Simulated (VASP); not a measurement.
# Al3BSb2 in VASP: a series of runs

The runs below take Al3BSb2 through relaxation of cell and atoms, single point, with PBE.

All numbers are computed with VASP 6.6.1; they aren't measurements. Logs are shortened: lines on timing, memory, paths and dates and some standing lists are left out, and cuts for length are marked.

### Step 1. The cell of the first run

The structure is tetragonal, space group P4/mmm (No. 123). Conventional cell: a = 4.732 Å, b = 4.732 Å, c = 5.095 Å, α = 90.00°, β = 90.00°, γ = 90.00°. Within 3.1 Å of Al (site symmetry mmm) lie 2 Al at 2.37 Å and 2 B at 2.37 Å. Within 3.1 Å of Al (site symmetry 4/mmm) lie 4 Al at 2.37 Å and 2 Sb at 2.55 Å. Within 3.1 Å of B (site symmetry 4/mmm) lie 4 Al at 2.37 Å and 2 Sb at 2.55 Å. Sb (site symmetry 4/mmm) has 2 B at 2.55 Å and 4 Sb at 3.35 Å and 8 Al at 3.48 Å within 3.5 Å. Within 3.5 Å of Sb (site symmetry 4/mmm) lie 10 Al at 2.55 to 3.48 Å and 4 Sb at 3.35 Å.

The cell was generated, and may not be a known phase.

### Step 2. Relaxation of cell and atoms, PBE

The input, INCAR:

```
SYSTEM = Al3BSb2
PREC = Accurate
ENCUT = 500
EDIFF = 1E-7
ISMEAR = 0
SIGMA = 0.2
LREAL = .FALSE.
LASPH = .TRUE.
NELM = 120
ALGO = Normal
ISIF = 3
LWAVE = .FALSE.
LCHARG = .FALSE.
GGA = PE
IBRION = 2
NSW = 36
EDIFFG = -0.08
GGA_COMPAT = .FALSE.
NELMIN = 4
```

The input, KPOINTS:

```
regular mesh
0
G
  4 4 3
  0 0 0
```

The input, POSCAR:

```
Al3BSb2
1.0
    4.7321839500      0.0000000000      0.0000000000
    0.0000000000      4.7321839500      0.0000000000
    0.0000000000      0.0000000000      5.0949163500
Al B Sb
3 1 2
Direct
    0.5000000000      0.0000000000      0.0000000000
    0.0000000000      0.5000000000      0.0000000000
    0.0000000000      0.0000000000      0.0000000000
    0.5000000000      0.5000000000      0.0000000000
    0.5000000000      0.5000000000      0.5000000000
    0.0000000000      0.0000000000      0.5000000000
```

Potentials or basis: VASP PAW PBE potentials, release 64 (Al, B, Sb).

On the command line:

```sh
> cat potpaw_PBE.64/Al/POTCAR potpaw_PBE.64/B/POTCAR potpaw_PBE.64/Sb/POTCAR > POTCAR
> mpirun -np 1 vasp_std > vasp.out
```

OUTCAR:

```text
SYSTEM = Al3BSb2
   PREC = Accurate
   ENCUT = 500
   EDIFF = 1E-7
   ISMEAR = 0
   LREAL = .FALSE.
   LASPH = .TRUE.
   NELM = 120
   ISIF = 3
   GGA = PE
   IBRION = 2
   NSW = 36
   EDIFFG = -0.08
   NELMIN = 4

 ion  position               nearest neighbor table
   1  0.500  0.000  0.000-   3 2.37   4 2.37   4 2.37   3 2.37   2 3.35   2 3.35   2 3.35   2 3.35
                             6 3.48   5 3.48   5 3.48   5 3.48   6 3.48   6 3.48   6 3.48   5 3.48
   2  0.000  0.500  0.000-   3 2.37   4 2.37   3 2.37   4 2.37   1 3.35   1 3.35   1 3.35   1 3.35
                             6 3.48   6 3.48   6 3.48   5 3.48   6 3.48   5 3.48   5 3.48   5 3.48
   3  0.000  0.000  0.000-   1 2.37   2 2.37   2 2.37   1 2.37   6 2.55   6 2.55
   4  0.500  0.500  0.000-   1 2.37   2 2.37   1 2.37   2 2.37   5 2.55   5 2.55
   5  0.500  0.500  0.500-   4 2.55   4 2.55   6 3.35   6 3.35   6 3.35   6 3.35   1 3.48   1 3.48
                             2 3.48   1 3.48   2 3.48   1 3.48   2 3.48   2 3.48
   6  0.000  0.000  0.500-   3 2.55   3 2.55   5 3.35   5 3.35   5 3.35   5 3.35   1 3.48   2 3.48
                             2 3.48   2 3.48   1 3.48   1 3.48   1 3.48   2 3.48

  LATTYP: Found a simple tetragonal cell.
 ALAT       =     4.7321839500
 C/A-ratio  =     1.0766522189

  Lattice vectors:

 A1 = (   4.7321839500,   0.0000000000,   0.0000000000)
 A2 = (   0.0000000000,   4.7321839500,   0.0000000000)
 A3 = (   0.0000000000,   0.0000000000,   5.0949163500)

Analysis of symmetry for initial positions (statically):
=====================================================================
 Subroutine PRICEL returns:
 Original cell was already a primitive cell.

 Routine SETGRP: Setting up the symmetry group for a
 simple tetragonal supercell.

 Subroutine GETGRP returns: Found 16 space group operations
 (whereof 16 operations were pure point group operations)
 out of a pool of 16 trial point group operations.

The static configuration has the point symmetry D_4h.

Analysis of symmetry for dynamics (positions and initial velocities):
=====================================================================
 Subroutine PRICEL returns:
 Original cell was already a primitive cell.

 Routine SETGRP: Setting up the symmetry group for a
 simple tetragonal supercell.

 Subroutine GETGRP returns: Found 16 space group operations
 (whereof 16 operations were pure point group operations)
 out of a pool of 16 trial point group operations.

The dynamic configuration has the point symmetry D_4h.

 Subroutine INISYM returns: Found 16 space group operations
 (whereof 16 operations are pure point group operations),
 and found     1 'primitive' translations

----------------------------------------------------------------------------------------

                                     Primitive cell

  volume of cell :     114.0933

  direct lattice vectors                    reciprocal lattice vectors
     4.732183950  0.000000000  0.000000000     0.211318920  0.000000000  0.000000000
     0.000000000  4.732183950  0.000000000     0.000000000  0.211318920  0.000000000
     0.000000000  0.000000000  5.094916350     0.000000000  0.000000000  0.196274076

  length of vectors
     4.732183950  4.732183950  5.094916350     0.211318920  0.211318920  0.196274076

  position of ions in fractional coordinates (direct lattice)
     0.500000000  0.000000000  0.000000000
     0.000000000  0.500000000  0.000000000
     0.000000000  0.000000000  0.000000000
     0.500000000  0.500000000  0.000000000
     0.500000000  0.500000000  0.500000000
     0.000000000  0.000000000  0.500000000

  ion indices of the primitive-cell ions
   primitive index   ion index
                 1           1
                 2           2
                 3           3
                 4           4
                 5           5
                 6           6

----------------------------------------------------------------------------------------

 KPOINTS: regular mesh

Automatic generation of k-mesh.
 Grid dimensions read from file:
 generate k-points for:    4    4    3

 Generating k-lattice:

  Cartesian coordinates                     Fractional coordinates (reciprocal lattice)
     0.052829730  0.000000000  0.000000000     0.250000000  0.000000000  0.000000000
     0.000000000  0.052829730  0.000000000     0.000000000  0.250000000  0.000000000
     0.000000000  0.000000000  0.065424692     0.000000000  0.000000000  0.333333333

  Length of vectors
     0.052829730  0.052829730  0.065424692

  Shift w.r.t. Gamma in fractional coordinates (k-lattice)
     0.000000000  0.000000000  0.000000000

 Subroutine IBZKPT returns following result:
 ===========================================

 Found     12 irreducible k-points:

 Following reciprocal coordinates:
            Coordinates               Weight
  0.000000  0.000000  0.000000      1.000000
  0.250000  0.000000  0.000000      4.000000
  0.500000  0.000000  0.000000      2.000000
  0.250000  0.250000  0.000000      4.000000
  0.500000  0.250000  0.000000      4.000000
  0.500000  0.500000  0.000000      1.000000
  0.000000  0.000000  0.333333      2.000000
  0.250000  0.000000  0.333333      8.000000
  0.500000  0.000000  0.333333      4.000000
  0.250000  0.250000  0.333333      8.000000
  0.500000  0.250000  0.333333      8.000000
  0.500000  0.500000  0.333333      2.000000
   k-points           NKPTS =     12   k-points in BZ     NKDIM =     12   number of bands    NBANDS=     15
   number of dos      NEDOS =    301   number of ions     NIONS =      6
   total plane-waves  NPLWV =  51840
   dimension x,y,z NGX =    36 NGY =   36 NGZ =   40
   dimension x,y,z NGXF=    72 NGYF=   72 NGZF=   80
   ions per type =               3   1   2
   NGX,Y,Z   is equivalent  to a cutoff of  12.65, 12.65, 13.05 a.u.
   NGXF,Y,Z  is equivalent  to a cutoff of  25.29, 25.29, 26.10 a.u.
 SYSTEM =  Al3BSb2
   PREC   = accura    normal or accurate (medium, high low for compatibility)
   ISTART =      0    job   : 0-new  1-cont  2-samecut
   ICHARG =      2    charge: 1-file 2-atom 10-const
   ISPIN  =      1    spin polarized calculation?
   LNONCOLLINEAR =      F non collinear calculations
   LSORBIT =      F    spin-orbit coupling
   LASPH  =      T    aspherical Exc in radial PAW
   ENCUT  =  500.0 eV  36.75 Ry    6.06 a.u.   8.63  8.63  9.29*2*pi/ulx,y,z
   NELM   =    120;   NELMIN=  4; NELMDL= -5     # of ELM steps
   EDIFF  = 0.1E-06   stopping-criterion for ELM
   LREAL  =      F    real-space projection
   EDIFFG = -.8E-01   stopping-criterion for IOM
   NSW    =     36    number of steps for IOM
   IBRION =      2    ionic relax: 0-MD 1-quasi-New 2-CG
   NFREE  =      1    steps in history (QN), initial steepest desc. (CG)
   ISIF   =      3    stress and relaxation
   ISYM   =      2    0-nonsym 1-usesym 2-fastsym
   POTIM  = 0.5000    time-step for ionic-motion
   TEBEG  =    0.0;   TEEND  =   0.0 temperature during run
   PSTRESS=    0.0 pullay stress
   NELECT =      22.0000    total number of electrons
   NUPDOWN=      -1.0000    fix difference up-down
   EMIN   =  10.00;   EMAX   =-10.00  energy-range for DOS
   EFERMI =   0.00;   METHOD = LEGACY
   ISMEAR =     0;   SIGMA  =   0.20  broadening in eV -4-tet -1-fermi 0-gaus
   EFERMI_NEDOS =   21; number of points for ismear=-14 and -15
   IALGO  =     38    algorithm
   IMIX   =      4    mixing-type and parameters
     AMIX     =   0.40;   BMIX     =  1.00
     AMIX_MAG =   1.60;   BMIX_MAG =  1.00
  volume/ion in A,a.u.               =      19.02       128.32
  Fermi-wavevector in a.u.,A,eV,Ry     =   0.945792  1.787288 12.170717  0.894522
  Thomas-Fermi vector in A             =   2.073728
   LORBIT       =      0    0 simple, 1 ext, 2 COOP (PROOUT), +10 PAW based schemes
   GGA     = PE    functional components
   LHFCALC =     F    Hartree Fock is set to
   AEXX    =    0.0000 exact exchange contribution
   IVDW    =     0    specifies the selected vdW correction
   LEPSILON=     F    determine dielectric tensor
   LRPA    =     F    only Hartree local field effects (RPA)
 conjugate gradient relaxation of ions
 non-spin polarized calculation
 Gauss-broadening in eV      SIGMA  =   0.20
  energy-cutoff  :      500.00
  volume of cell :      114.09
 maximum number of plane-waves:      2926
 NGX is ok and might be reduce to    36

--------------------------------------- Ionic step        1  -------------------------------------------

 number of electron      22.0000001 magnetization

 Free energy of the ion-electron system (eV)
  ---------------------------------------------------
  ext. energy  EPLUGINS =         0.00000000
  ---------------------------------------------------
  free energy    TOTEN  =       -21.51212953 eV

  energy without entropy =      -21.44552090  energy(sigma->0) =      -21.47882521

 E-fermi :   7.5875     XC(G=0): -10.1305

 val. band max:        7.5816464024   @ k =   0.5000   0.5000   0.0000
 cond. band min:       7.6130070872   @ k =   0.5000   0.5000   0.3333
 fundamental gap:      0.0313606848
 Fermi energy:         7.5875005519

 k-point     1 :       0.0000    0.0000    0.0000
  band No.  band energies     occupation
      1      -4.6416      2.00000
      2      -0.7647      2.00000
      3       0.5290      2.00000
      4       1.9827      2.00000
      5       2.6929      2.00000
      6       2.6929      2.00000
      7       4.8827      2.00000
      8       5.1481      2.00000
      9       5.4700      2.00000
     10       6.7689      2.00000
     11       6.7689      2.00000
     12       7.6582      0.61707
     13       7.6582      0.61707
     14      10.4363      0.00000
     15      10.8200      0.00000
[... 353 lines left out ...]
  energy  without entropy=      -21.9517050208  energy(sigma->0) =      -21.97729919

--------------------------------------- Ionic step        5  -------------------------------------------

 number of electron      21.9999998 magnetization

 Free energy of the ion-electron system (eV)
  ---------------------------------------------------
  ext. energy  EPLUGINS =         0.00000000
  ---------------------------------------------------
  free energy    TOTEN  =       -22.03002791 eV

  energy without entropy =      -21.98130593  energy(sigma->0) =      -22.00566692

 E-fermi :   6.1177     XC(G=0):  -9.5929

 val. band max:        5.9933652348   @ k =   0.5000   0.2500   0.0000
 cond. band min:       6.1948761581   @ k =   0.2500   0.0000   0.0000
 fundamental gap:      0.2015109234
 Fermi energy:         6.1176834171

 k-point     1 :       0.0000    0.0000    0.0000
  band No.  band energies     occupation
      1      -5.1491      2.00000
      2      -1.7667      2.00000
      3      -1.2446      2.00000
      4       1.2172      2.00000
      5       1.9200      2.00000
      6       1.9200      2.00000
      7       3.2967      2.00000
      8       3.5828      2.00000
      9       4.2673      2.00000
     10       5.1298      2.00000
     11       5.1298      2.00000
     12       6.4262      0.02917
     13       6.4262      0.02917
     14       8.9492      0.00000
     15       9.3096      0.00000
[... 229 lines left out ...]
  FREE ENERGIE OF THE ION-ELECTRON SYSTEM (eV)
  ---------------------------------------------------
  free  energy   TOTEN  =       -22.0300279056 eV

  energy  without entropy=      -21.9813059294  energy(sigma->0) =      -22.00566692

 reached required accuracy - stopping structural energy minimisation
```

Wall time 1.8 min (1 thread of Intel Xeon 8481C, shared host); peak memory 0.23 GiB.

Results:

```
Free energy                           : -22.0300 eV
Relaxed volume                        : 21.76 Å³/atom
Relaxed cell                          : a = 4.862 Å, b = 4.862 Å, c = 5.523 Å, α = 90.00°, β = 90.00°, γ = 90.00°
Space group after relaxing (to 0.1 Å) : P4/mmm (No. 123)
Energy gained by relaxing             : 86.3 meV/atom
Ionic steps                           : 5
Pressure after relaxing               : -0.2 GPa
Band gap on the k mesh                : zero (bands 11 and 12 overlap by 2.55 eV)
```

Stress tensor (GPa, compression positive):
```
-0.33  0.00  0.00
 0.00 -0.33  0.00
 0.00  0.00  0.05
```

The path:
```csv
step,energy change (eV),largest force (eV/Å),pressure (GPa),volume (Å³)
1,0.0000,0.0000,9.62,114.09
2,-0.4776,0.0000,-1.75,133.96
3,-0.4908,0.0000,-0.44,130.73
4,-0.4908,0.0000,-0.59,131.08
5,-0.5179,0.0000,-0.20,130.59
```

Final structure:
```
CELL_PARAMETERS angstrom
4.86240 0.00000 0.00000
0.00000 4.86240 0.00000
0.00000 0.00000 5.52334
ATOMIC_POSITIONS crystal
Al 0.50000 0.00000 0.00000
Al 0.00000 0.50000 0.00000
Al 0.00000 0.00000 0.00000
B 0.50000 0.50000 0.00000
Sb 0.50000 0.50000 0.50000
Sb 0.00000 0.00000 0.50000
```

Caveat: the k points lie up to 0.38 Å⁻¹ apart in the final cell, too coarse for converged energies and pressures of a metal; spin-orbit coupling is left out, which moves the levels of the heavy elements.

### Step 3. Single point, PBE

This run uses another cell than the first one, of 20.92 Å³/atom.

The input, INCAR:

```
PREC     = Accurate       # precision mode
ENCUT    = 500            # plane-wave cutoff, eV
EDIFF    = 1E-6           # SCF threshold, eV
ISMEAR   = 0              # smearing method
SIGMA    = 0.2            # smearing width, eV
LREAL    = F              # projectors in reciprocal space
LASPH    = T              # aspherical terms in the spheres
NELM     = 120            # most SCF steps
ALGO     = Normal         # electronic algorithm
ISIF     = 2              # what is computed and relaxed
LWAVE    = F              # write WAVECAR
LCHARG   = F              # write CHGCAR
GGA      = PE             # functional
NBANDS   = 20             # bands
GGA_COMPAT= F
```

The input, KPOINTS:

```
regular mesh
0
Gamma
  5 5 2
```

The input, POSCAR:

```
Al3BSb2
1.0
    2.6733898030     -2.6773656731      0.0000000000
    2.6733898030      2.6773656731      0.0000000000
    0.0000000000      0.0000000000      8.7675056937
Al B Sb
3 1 2
Direct
    0.0000000000      0.0000000000      0.0000000000
    0.0000000000      0.5000000000      0.5000000000
    0.5000000000      0.0000000000      0.5000000000
    0.5000000000      0.5000000000      0.0000000000
    0.5000000000      0.5000000000      0.2537970861
    0.5000000000      0.5000000000      0.7462029139
```

Potentials or basis: VASP PAW PBE potentials, release 64 (Al, B, Sb).

On the command line:

```sh
> cat potpaw_PBE.64/Al/POTCAR potpaw_PBE.64/B/POTCAR potpaw_PBE.64/Sb/POTCAR > POTCAR
> mpirun -np 1 vasp_std > vasp.out
```

OUTCAR:

```text
PREC = Accurate
   ENCUT = 500
   EDIFF = 1E-6
   ISMEAR = 0
   LREAL = F
   LASPH = T
   NELM = 120
   ISIF = 2
   GGA = PE

 ion  position               nearest neighbor table
   1  0.000  0.000  0.000-   4 2.67   4 2.67   4 2.68   4 2.68   6 3.48   5 3.48   5 3.48   6 3.48
                             6 3.48   6 3.48   5 3.48   5 3.48
   2  0.000  0.500  0.500-   3 2.67   3 2.67   3 2.68   3 2.68   6 2.87   5 2.87   6 2.87   5 2.87

   3  0.500  0.000  0.500-   2 2.67   2 2.67   2 2.68   2 2.68   5 2.87   6 2.87   6 2.87   5 2.87

   4  0.500  0.500  0.000-   5 2.23   6 2.23   1 2.67   1 2.67   1 2.68   1 2.68
[... 617 lines left out ...]
  -------------------------------------------------------------------------------------
  Total        0.0684181      0.0319425      0.4964646     -0.0000000      0.0000000      0.0000000
  in kB        0.8733849      0.4077590      6.3375706     -0.0000000      0.0000000      0.0000000
  external PRESSURE =       2.5395715 kB  Pullay stress =       0.0000000 kB

 VOLUME and BASIS-vectors are now :
 -----------------------------------------------------------------------------
  energy-cutoff  :      500.00
  volume of cell :      125.51
      direct lattice vectors                 reciprocal lattice vectors
     2.673389803 -2.677365673  0.000000000     0.187028468 -0.186750732  0.000000000
     2.673389803  2.677365673  0.000000000     0.187028468  0.186750732  0.000000000
     0.000000000  0.000000000  8.767505694     0.000000000  0.000000000  0.114057525

 POSITION                                       TOTAL-FORCE (eV/Angst)
 -----------------------------------------------------------------------------------
      0.00000      0.00000      0.00000         0.000000      0.000000      0.000000
      1.33669      1.33868      4.38375         0.000000     -0.000000      0.000000
      1.33669     -1.33868      4.38375         0.000000     -0.000000      0.000000
      2.67339      0.00000      0.00000         0.000000     -0.000000      0.000000
      2.67339      0.00000      2.22517        -0.000000      0.000000     -0.020970
      2.67339      0.00000      6.54234        -0.000000      0.000000      0.020970
 -----------------------------------------------------------------------------------
    total drift:                                0.000000      0.000000     -0.000000

  FREE ENERGIE OF THE ION-ELECTRON SYSTEM (eV)
  ---------------------------------------------------
  free  energy   TOTEN  =       -22.8268562051 eV

  energy  without entropy=      -22.7906116249  energy(sigma->0) =      -22.80873391
```

OSZICAR:

```text
N       E                     dE             d eps       ncg     rms          rms(c)
DAV:   1     0.570095891719E+02    0.57010E+02   -0.73161E+03   720   0.827E+02
DAV:   2    -0.191183235147E+02   -0.76128E+02   -0.73106E+02   880   0.135E+02
DAV:   3    -0.238836704986E+02   -0.47653E+01   -0.46816E+01   928   0.336E+01
DAV:   4    -0.239486871651E+02   -0.65017E-01   -0.64883E-01   884   0.431E+00
DAV:   5    -0.239497402330E+02   -0.10531E-02   -0.10530E-02   908   0.608E-01    0.618E+00
DAV:   6    -0.228527398913E+02    0.10970E+01   -0.32808E+00   836   0.708E+00    0.316E+00
DAV:   7    -0.228366190108E+02    0.16121E-01   -0.46497E-01   868   0.302E+00    0.141E+00
DAV:   8    -0.228284619087E+02    0.81571E-02   -0.41463E-02   796   0.103E+00    0.561E-01
DAV:   9    -0.228268639017E+02    0.15980E-02   -0.48791E-03   864   0.376E-01    0.183E-01
DAV:  10    -0.228268433640E+02    0.20538E-04   -0.69781E-04   848   0.137E-01    0.732E-02
DAV:  11    -0.228268568142E+02   -0.13450E-04   -0.79471E-05   880   0.408E-02    0.346E-02
DAV:  12    -0.228268566942E+02    0.11995E-06   -0.11773E-05   864   0.170E-02    0.434E-03
DAV:  13    -0.228268562051E+02    0.48914E-06   -0.24927E-06   744   0.691E-03
   1 F= -.22826856E+02 E0= -.22808734E+02  d E =-.362446E-01
```

stdout:

```text
POSCAR found type information on POSCAR AlB Sb
 POSCAR found :  3 types and       6 ions
 scaLAPACK will be used
 LDA part: xc-table for (Slater+PW92), standard interpolation
 POSCAR, INCAR and KPOINTS ok, starting setup
 FFT: planning ... GRIDC
 FFT: planning ... GRID_SOFT
 FFT: planning ... GRID
 WAVECAR not read
 entering main loop
```

Run time: 28 s. Hardware: 1 thread of Intel Xeon 8481C, shared host; peak memory 0.23 GiB.

Results:

```
Free energy            : -22.8269 eV
Pressure               : 0.3 GPa
Largest force          : 0.021 eV/Å
Band gap on the k mesh : zero (bands 11 and 12 overlap by 2.22 eV)
```

Forces in eV/Å, atoms in the order of the input:
```
Al   0.000  0.000  0.000
Al   0.000  0.000  0.000
Al   0.000  0.000  0.000
B    0.000  0.000  0.000
Sb   0.000  0.000 -0.021
Sb   0.000  0.000  0.021
```

Stress tensor (GPa, compression positive):
```
0.09 0.00 0.00
0.00 0.04 0.00
0.00 0.00 0.63
```

Levels at points of the mesh, in eV from the Fermi level:
| k point | band 9 | band 10 | band 11 | band 12 | band 13 | band 14 |
| --- | --- | --- | --- | --- | --- | --- |
| (0.00, 0.00, 0.00) | -0.45 | -0.45 | 0.08 | 0.09 | 0.89 | 1.07 |
| (0.00, 0.00, 0.50) | -1.37 | -1.32 | 0.57 | 1.11 | 1.17 | 1.66 |

Caveat: spin-orbit coupling is left out, which moves the levels of the heavy elements.

(Part 1 of 2 ends here.)

The gap in the log of VASP goes by the Fermi energy; the results here count the filled bands.